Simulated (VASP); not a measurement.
Wanted: the native input for a VASP 6.6.1 run.

```
Task                   : single point
Functional             : r2SCAN
Potentials or basis    : VASP PAW PBE potentials, release 64 (Mn_pv, O)
Cutoff                 : 520 eV
k mesh                 : 13 × 13 × 13
Occupations            : fermi-dirac, width 0.1 eV
Spin                   : no spin polarisation
Dipole correction      : no
Further INCAR settings : ALGO = Normal; EDIFF = 1e-06; NBANDS = 20
```

Crystal: MnO2 (fluorite type).

```
CELL_PARAMETERS angstrom
0.00000 2.29439 2.29439
2.29439 0.00000 2.29439
2.29439 2.29439 0.00000
ATOMIC_POSITIONS crystal
Mn 0.00000 0.00000 0.00000
O 0.25000 0.25000 0.25000
O 0.75000 0.75000 0.75000
```

These files were run (other wordings do the same):

POSCAR

```
MnO2
1.0
    0.0000000000      2.2943932587      2.2943932587
    2.2943932587      0.0000000000      2.2943932587
    2.2943932587      2.2943932587      0.0000000000
Mn O
1 2
Direct
    0.0000000000      0.0000000000      0.0000000000
    0.2500000000      0.2500000000      0.2500000000
    0.7500000000      0.7500000000      0.7500000000
```

INCAR.step1

```
ALGO = Normal ; EDIFF = 1E-4
ENCUT = 520 ; GGA = PE
ISMEAR = -1 ; LASPH = T
LCHARG = F ; LREAL = F
LWAVE = T ; NBANDS = 20
NELM = 80 ; PREC = Accurate
SIGMA = 0.1
```

INCAR.step2

```
ALGO = Normal ; EDIFF = 1E-6
ENCUT = 520 ; ISIF = 2
ISMEAR = -1 ; ISTART = 1
LASPH = T ; LCHARG = T
LELF = T ; LMIXTAU = T
LREAL = F ; LVHAR = T
LWAVE = F ; METAGGA = R2SCAN
NBANDS = 20 ; NELM = 80
PREC = Accurate ; SIGMA = 0.1
```

KPOINTS

```
k-points
0
Gamma
  13 13 13
```

Potentials or basis: VASP PAW PBE potentials, release 64 (Mn_pv, O).

The run is started by

```sh
$ cat potpaw_PBE.64/Mn_pv/POTCAR potpaw_PBE.64/O/POTCAR > POTCAR
$ cp INCAR.step1 INCAR
$ mpirun -np 1 vasp_std > vasp.out
$ cp INCAR.step2 INCAR
$ mpirun -np 1 vasp_std > vasp.out
```

Results of the run:

The pressure is -0.7 GPa. The band gap on the k mesh is zero (an odd number of electrons rules out a gap without spin polarisation).

Caveat: the PAW data sets were made with another functional, which shifts forces and pressure a little; an odd number of electrons without spin polarisation forces a metal; a magnetic or distorted state may lie lower; the run has no spin polarisation; semilocal functionals often make such compounds metallic where correlation or magnetic order opens a gap, which also shifts bond lengths.

Wall time 2.4 min on 1 thread of Intel Xeon 8259CL (shared host), peak memory 0.17 GiB.
